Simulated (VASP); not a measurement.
A run of VASP 6.6.1 is set up as follows.

File INCAR:

```
SYSTEM = SrNb
  ALGO = Normal
  EDIFF = 1E-6
  EDIFFG = -0.08
  ENCUT = 600
  GGA = PE
  IBRION = 2
  ISIF = 3
  ISMEAR = 0
  LASPH = .True.
  LCHARG = .False.
  LREAL = .False.
  LWAVE = .False.
  NELM = 80
  NSW = 36
  PREC = Accurate
  SIGMA = 0.2
```

KPOINTS

```
k-points
0
Gamma
  5 5 5
  0 0 0
```

The input POSCAR:

```
SrNb
1.0
   -2.6476201100      2.6476201100      3.4419335500
    2.6476201100     -2.6476201100      3.4419335500
    2.6476201100      2.6476201100     -3.4419335500
Sr Nb
2 2
Direct
    0.2500000000      0.7500000000      0.5000000000
    0.5000000000      0.5000000000      0.0000000000
    0.7500000000      0.2500000000      0.5000000000
    0.0000000000      0.0000000000      0.0000000000
```

Potentials or basis: VASP PAW PBE potentials, release 64 (Sr_sv, Nb_sv).

The run is started by

```bash
$ cat potpaw_PBE.64/Sr_sv/POTCAR potpaw_PBE.64/Nb_sv/POTCAR > POTCAR
$ mpirun -np 1 vasp_std > vasp.out
```

(1) Predict the space group after relaxing (to 0.1 Å).

(2) Predict the band gap on the k mesh.

(3) Estimate the relaxed cell.

(4) Predict the relaxed volume.

Answers

(1) I4_1/amd (No. 141).

(2) zero (bands 23 and 24 overlap by 0.01 eV).

(3) a = 5.280 Å, b = 5.280 Å, c = 5.280 Å, α = 119.14°, β = 119.14°, γ = 91.49°.

(4) 26.35 Å³/atom.

Run time: the PBE cell relaxation behind this (4 atoms in its input) took 5.4 min (wall time) on one MPI rank of Intel Xeon Platinum 8259CL (Skylake/Cascade Lake). The host was shared with other jobs.
